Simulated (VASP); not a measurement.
Wanted: the native input for a VASP 6.6.1 run.

* Task: single point
* Functional: PBE
* Potentials or basis: VASP PAW PBE potentials, release 64 (Be, Cl)
* Cutoff: 600 eV
* k mesh: 6 × 6 × 6
* Occupations: gaussian, width 0.1 eV
* Spin: no spin polarisation
* Dipole correction: no
* Further INCAR settings: ALGO = Normal; EDIFF = 1e-06; NBANDS = 14

The structure of Be3Cl lies in POSCAR:

```
Be3Cl
1.0
    1.8555230229      1.0712867168      4.9257463494
   -1.8555230229      1.0712867168      4.9257463494
    0.0000000000     -2.1425734335      4.9257463494
Be Cl
3 1
Direct
    0.6399794211      0.6399794211      0.6399794211
    0.3600205789      0.3600205789      0.3600205789
    0.0000000000      0.0000000000      0.0000000000
    0.5000000000      0.5000000000      0.5000000000
```

The cell was generated, and may not be a known phase.

These files were run (other wordings do the same):

INCAR

```
PREC = Accurate ; ENCUT = 600
EDIFF = 1E-6 ; ISMEAR = 0
SIGMA = 0.1 ; LREAL = F
LASPH = T ; NELM = 120
ALGO = Normal ; ISIF = 2
LWAVE = F ; LCHARG = F
GGA = PE ; NBANDS = 14
GGA_COMPAT = F
```

KPOINTS

```
regular mesh
0
Gamma
  6 6 6
```

Potentials or basis: VASP PAW PBE potentials, release 64 (Be, Cl).

Run with:

```bash
$ cat potpaw_PBE.64/Be/POTCAR potpaw_PBE.64/Cl/POTCAR > POTCAR
$ mpirun -np 1 vasp_std > vasp.out
```

Results of the run:

- Pressure: 0.1 GPa
- Largest force: 0.006 eV/Å
- Band gap on the k mesh: zero (an odd number of electrons rules out a gap without spin polarisation)

It took 60 s on 1 thread of Intel(R) Xeon(R) Processor (Emerald Rapids), with other jobs on the host, peak memory 0.3 GiB.
